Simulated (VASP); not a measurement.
# C in VASP: notebook

The runs below take C through electric field gradients, with PBE.

All numbers are computed with VASP 6.6.1; they aren't measurements. Logs are shortened: lines on timing, memory, paths and dates and some standing lists are left out, and cuts for length are marked.

## 1. The cell of the first run

It takes space group P4/mmm (No. 123, tetragonal). The conventional cell has a = 1.847 Å, b = 1.847 Å, c = 1.776 Å, α = 90.00°, β = 90.00°, γ = 90.00°. C (site symmetry 4/mmm) has 6 C at 1.78 to 1.85 Å within 2.4 Å.

## 2. Electric field gradients, PBE (x and y stretched by +4 %, z held)

INCAR reads:

```
PREC     = Accurate       # precision mode
ENCUT    = 520            # plane-wave cutoff, eV
EDIFF    = 1E-8           # SCF threshold, eV
ISMEAR   = -1             # smearing method
SIGMA    = 0.03           # smearing width, eV
LREAL    = False          # projectors in reciprocal space
LASPH    = True           # aspherical terms in the spheres
NELM     = 80             # most SCF steps
ALGO     = Normal         # electronic algorithm
ISIF     = 2              # what is computed and relaxed
LWAVE    = False          # write WAVECAR
LCHARG   = False          # write CHGCAR
GGA      = PE             # functional
LEFG     = True         
NBANDS   = 8              # bands
```

KPOINTS reads:

```
regular mesh
0
Gamma
  15 15 15
```

POSCAR reads:

```
C
1.0
    1.8465857336      0.0000000000      0.0000000000
    0.0000000000      1.8465857336      0.0000000000
    0.0000000000      0.0000000000      1.7755632054
C
1
Direct
    0.0000000000      0.0000000000      0.0000000000
```

Potentials or basis: VASP PAW PBE potentials, release 64 (C).

Command:

```
cat potpaw_PBE.64/C/POTCAR > POTCAR
mpirun -np 1 vasp_std > vasp.out
```

OUTCAR:

```text
PREC = Accurate
   ENCUT = 520
   EDIFF = 1E-8
   ISMEAR = -1
   LREAL = False
   LASPH = True
   NELM = 80
   ISIF = 2
   GGA = PE

 ion  position               nearest neighbor table
   1  0.000  0.000  0.000-

  LATTYP: Found a simple tetragonal cell.
 ALAT       =     1.8465857336
 C/A-ratio  =     0.9615384615

  Lattice vectors:

 A1 = (   1.8465857336,   0.0000000000,   0.0000000000)
 A2 = (   0.0000000000,   1.8465857336,   0.0000000000)
 A3 = (   0.0000000000,   0.0000000000,   1.7755632054)

Analysis of symmetry for initial positions (statically):
=====================================================================
 Subroutine PRICEL returns:
 Original cell was already a primitive cell.

 Routine SETGRP: Setting up the symmetry group for a
 simple tetragonal supercell.

 Subroutine GETGRP returns: Found 16 space group operations
 (whereof 16 operations were pure point group operations)
 out of a pool of 16 trial point group operations.

The static configuration has the point symmetry D_4h.

Analysis of symmetry for dynamics (positions and initial velocities):
=====================================================================
 Subroutine PRICEL returns:
 Original cell was already a primitive cell.

 Routine SETGRP: Setting up the symmetry group for a
 simple tetragonal supercell.

 Subroutine GETGRP returns: Found 16 space group operations
 (whereof 16 operations were pure point group operations)
 out of a pool of 16 trial point group operations.

The dynamic configuration has the point symmetry D_4h.

 Subroutine INISYM returns: Found 16 space group operations
 (whereof 16 operations are pure point group operations),
 and found     1 'primitive' translations

----------------------------------------------------------------------------------------

                                     Primitive cell

  volume of cell :       6.0545

  direct lattice vectors                    reciprocal lattice vectors
     1.846585734  0.000000000  0.000000000     0.541539979  0.000000000  0.000000000
     0.000000000  1.846585734  0.000000000     0.000000000  0.541539979  0.000000000
     0.000000000  0.000000000  1.775563205     0.000000000  0.000000000  0.563201578
[... 111 lines left out ...]
   LEPSILON=     F    determine dielectric tensor
   LRPA    =     F    only Hartree local field effects (RPA)
 non-spin polarized calculation
  energy-cutoff  :      520.00
  volume of cell :        6.05
 maximum number of plane-waves:       171
 NGX is ok and might be reduce to    14
   NGX =  7   NGY =  7   NGZ =  7

 number of electron       4.0000000 magnetization

 Free energy of the ion-electron system (eV)
  ---------------------------------------------------
  ext. energy  EPLUGINS =         0.00000000
  ---------------------------------------------------
  free energy    TOTEN  =        -6.43387188 eV

  energy without entropy =       -6.43281204  energy(sigma->0) =       -6.43334196

 E-fermi :   9.4500     XC(G=0): -13.4174

 val. band max:        9.4417169181   @ k =   0.2667   0.2000   0.2000
 cond. band min:       9.4781108637   @ k =   0.4000   0.0667   0.4000
 fundamental gap:      0.0363939456
 Fermi energy:         9.4499915761

 k-point     1 :       0.0000    0.0000    0.0000
  band No.  band energies     occupation
      1     -11.3205      2.00000
      2      17.5905      0.00000
      3      17.5905      0.00000
      4      19.7144      0.00000
      5      33.4388      0.00000
      6      34.5420      0.00000
      7      39.4103      0.00000
      8      62.1521      0.00000
[... 243 lines left out ...]
 k-point    24 :       0.3333    0.2000    0.0000
  band No.  band energies     occupation
      1      -5.9290      2.00000
      2       5.5186      2.00000
      3      14.1669      0.00000
      4      22.3288      0.00000
      5      31.6712      0.00000
      6      44.0352      0.00000
      7      48.2970      0.00000
      8      49.8913      0.00000

 [... further k-points ...]
[... 5 lines left out ...]
  --------------------------------------------------------------------------------------
  -------------------------------------------------------------------------------------
  Total       -0.8803585     -0.8803585     -0.7907155      0.0000000      0.0000000     -0.0000000
  in kB     -232.9673357   -232.9673357   -209.2453205      0.0000000      0.0000000     -0.0000000
  external PRESSURE =    -225.0599973 kB  Pullay stress =       0.0000000 kB

 VOLUME and BASIS-vectors are now :
 -----------------------------------------------------------------------------
  energy-cutoff  :      520.00
  volume of cell :        6.05
      direct lattice vectors                 reciprocal lattice vectors
     1.846585734  0.000000000  0.000000000     0.541539979  0.000000000  0.000000000
     0.000000000  1.846585734  0.000000000     0.000000000  0.541539979  0.000000000
     0.000000000  0.000000000  1.775563205     0.000000000  0.000000000  0.563201578

 POSITION                                       TOTAL-FORCE (eV/Angst)
 -----------------------------------------------------------------------------------
      0.00000      0.00000      0.00000         0.000000      0.000000      0.000000
 -----------------------------------------------------------------------------------
    total drift:                                0.000000     -0.000000      0.000000

  FREE ENERGIE OF THE ION-ELECTRON SYSTEM (eV)
  ---------------------------------------------------
  free  energy   TOTEN  =        -6.4338718802 eV

  energy  without entropy=       -6.4328120373  energy(sigma->0) =       -6.43334196

 Electric field gradients (V/A^2)
---------------------------------------------------------------------
 ion       V_xx      V_yy      V_zz      V_xy      V_xz      V_yz
---------------------------------------------------------------------
   1       1.781     1.781    -3.563    -0.000     0.000    -0.000
---------------------------------------------------------------------

 Electric field gradients after diagonalization (V/A^2)
 (convention: |V_zz| > |V_xx| > |V_yy|)
----------------------------------------------------------------------
 ion       V_xx      V_yy      V_zz     asymmetry (V_yy - V_xx)/ V_zz
----------------------------------------------------------------------
   1       1.781     1.781    -3.563       0.000
----------------------------------------------------------------------

           NMR quadrupolar parameters

 Cq : quadrupolar parameter    Cq=e*Q*V_zz/h
 eta: asymmetry parameters     (V_yy - V_xx)/ V_zz
 Q  : nuclear electric quadrupole moment in mb (millibarn)
----------------------------------------------------------------------
 ion       Cq(MHz)       eta       Q (mb)
----------------------------------------------------------------------
   1      -0.009       0.000       1.000
----------------------------------------------------------------------
```

OSZICAR:

```text
N       E                     dE             d eps       ncg     rms          rms(c)
DAV:   1    -0.496639567941E+01   -0.49664E+01   -0.26216E+03  5288   0.499E+02
DAV:   2    -0.643016954565E+01   -0.14638E+01   -0.14100E+01  5968   0.283E+01
DAV:   3    -0.643392542633E+01   -0.37559E-02   -0.37511E-02  5672   0.150E+00
DAV:   4    -0.643392617305E+01   -0.74672E-06   -0.74558E-06  6912   0.194E-02
DAV:   5    -0.643392617348E+01   -0.43252E-09   -0.50882E-10  5576   0.105E-04    0.169E+00
DAV:   6    -0.643115964988E+01    0.27665E-02   -0.70476E-03  5000   0.544E-01    0.104E+00
DAV:   7    -0.643376234704E+01   -0.26027E-02   -0.11347E-02  4896   0.749E-01    0.105E-01
DAV:   8    -0.643387143141E+01   -0.10908E-03   -0.22297E-04  5056   0.109E-01    0.196E-02
DAV:   9    -0.643387114259E+01    0.28881E-06   -0.13138E-05  6168   0.246E-02    0.806E-03
DAV:  10    -0.643387193697E+01   -0.79437E-06   -0.47636E-07  5272   0.571E-03    0.107E-03
DAV:  11    -0.643387190070E+01    0.36269E-07   -0.15827E-08  5696   0.104E-03    0.223E-04
DAV:  12    -0.643387188050E+01    0.20202E-07   -0.14370E-09  5008   0.336E-04    0.105E-05
DAV:  13    -0.643387188016E+01    0.33370E-09   -0.92888E-12  2632   0.250E-05
   1 F= -.64338719E+01 E0= -.64333420E+01  d E =-.105984E-02
```

It took 8.3 s on 1 thread of Intel Xeon 8259CL, shared host; peak memory 0.11 GiB.

Results:

* Free energy: -6.4339 eV
* Pressure: -22.5 GPa
* Band gap on the k mesh: zero (band 2 reaches 17.71 eV, above the bottom of band 3 at 6.28 eV)

Levels at points of the mesh, in eV from the Fermi level:
| k point | band 1 | band 2 | band 3 | band 4 | band 5 | band 6 |
| --- | --- | --- | --- | --- | --- | --- |
| (0.00, 0.00, 0.00) | -20.77 | 8.14 | 8.14 | 10.26 | 23.99 | 25.09 |

Electric field gradients, principal values (V/Å²):
| atom | least | middle | greatest (by size) |
| --- | --- | --- | --- |
| 1 C | 1.781 | 1.781 | -3.563 |

Caveat: the cell differs from its parent crystal (x and y stretched by +4 %, z held); without QUAD_EFG the Cq values of the log hold for a quadrupole moment of 1 mb, not for the nuclei.

[end of part 1 of 2]
